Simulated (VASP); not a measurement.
NaF: single point with LDA

The system is NaF.

```xyz
2
Lattice="0.0000 2.3150 2.3150 2.3150 0.0000 2.3150 2.3150 2.3150 0.0000" Properties=species:S:1:pos:R:3 pbc="T T T"
Na    0.0000    0.0000    0.0000
F     2.3150    2.3150    2.3150
```

```json
{
  "Program": "VASP 6.6.1",
  "Task": "single point",
  "Functional": "LDA",
  "Potentials or basis": "VASP PAW LDA potentials, release 64 (Na_pv, F)",
  "Cutoff": "600 eV",
  "k mesh": "6 × 6 × 6",
  "Occupations": "gaussian, width 0.1 eV",
  "Spin": "no spin polarisation"
}
```

```
Pressure               : -4.4 GPa
Band gap on the k mesh : 5.97 eV
```

Levels at points of the mesh, in eV from the valence-band top:
| k point | band 4 | band 5 | band 6 | band 7 | band 8 | band 9 | band 10 | band 11 |
| --- | --- | --- | --- | --- | --- | --- | --- | --- |
| (0.00, 0.00, 0.00) | -18.75 | 0.00 | 0.00 | 0.00 | 5.97 | 18.56 | 18.56 | 18.56 |
| (0.50, 0.00, 0.00) | -17.81 | -1.67 | -0.27 | -0.27 | 10.40 | 12.12 | 19.70 | 19.70 |
| (0.50, 0.50, 0.00) | -18.49 | -1.33 | -0.42 | -0.42 | 12.77 | 12.85 | 13.27 | 19.35 |

It took 7.9 s on 1 thread of Intel(R) Xeon(R) Processor (Emerald Rapids) (shared host), peak memory 0.13 GiB.

Caveat: the cell stands under tension.
